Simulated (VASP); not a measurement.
**SiC: relaxation of cell and atoms with PBE**

The system is SiC.

```
CELL_PARAMETERS angstrom
0.00000 1.86638 1.86638
1.86638 0.00000 1.86638
1.86638 1.86638 0.00000
ATOMIC_POSITIONS crystal
Si 0.00000 0.00000 0.00000
C 0.25000 0.25000 0.25000
```

* Program: VASP 6.6.1
* Task: relaxation of cell and atoms
* Functional: PBE
* Potentials or basis: VASP PAW PBE potentials, release 64 (Si, C)
* Cutoff: 600 eV
* k mesh: 16 × 16 × 16
* Occupations: gaussian, width 0.02 eV
* Spin: no spin polarisation
* Target pressure: 250 GPa
* Dipole correction: no
* Further INCAR settings: ALGO = Normal; EDIFF = 1e-07; IBRION = 2; EDIFFG = -0.004; NSW = 70; ISIF = 3

| Quantity | Value |
| --- | --- |
| Relaxed volume | 6.50 Å³/atom |
| Relaxed cell | a = 2.639 Å, b = 2.639 Å, c = 2.639 Å, α = 60.00°, β = 60.00°, γ = 60.00° |
| Space group after relaxing (to 0.1 Å) | F-43m (No. 216) |
| Energy change on relaxing (the run minimises the enthalpy) | +6.9 meV/atom |
| Ionic steps | 3 |
| Pressure after relaxing | 250.0 GPa |
| Band gap on the k mesh | 0.78 eV (least direct gap 4.80 eV) |

The path:
```
step  energy change (eV)  largest force (eV/Å)  pressure (GPa)  volume (Å³)
   1              0.0000                0.0000          249.36        13.00
   2              0.0765                0.0000          253.02        12.95
   3              0.0138                0.0000          250.02        12.99
```

Final structure:
```
Si C
1.0
     0.00000    1.86596    1.86596
     1.86596    0.00000    1.86596
     1.86596    1.86596    0.00000
Si C
1 1
Direct
  0.00000 0.00000 0.00000
  0.25000 0.25000 0.25000
```

Levels at points of the mesh, in eV from the valence-band top:
```
           k point  band 2  band 3  band 4  band 5  band 6  band 7
(0.00, 0.00, 0.00)   -0.02   -0.02   -0.02   11.43   11.43   11.43
(0.50, 0.00, 0.00)  -11.52   -1.07   -1.07    9.39    9.39   10.18
(0.50, 0.50, 0.00)   -9.67   -4.03   -4.03    0.78    6.41   20.06
```

Run time: 34 s on 1 thread of Intel Xeon 8481C, with other jobs on the host, peak memory 0.15 GiB.

Caveat: the cell is relaxed towards a set pressure, so the run minimises the enthalpy, not the energy; semilocal functionals underestimate gaps, and a narrow one can read as zero. A k mesh can miss the band edges.
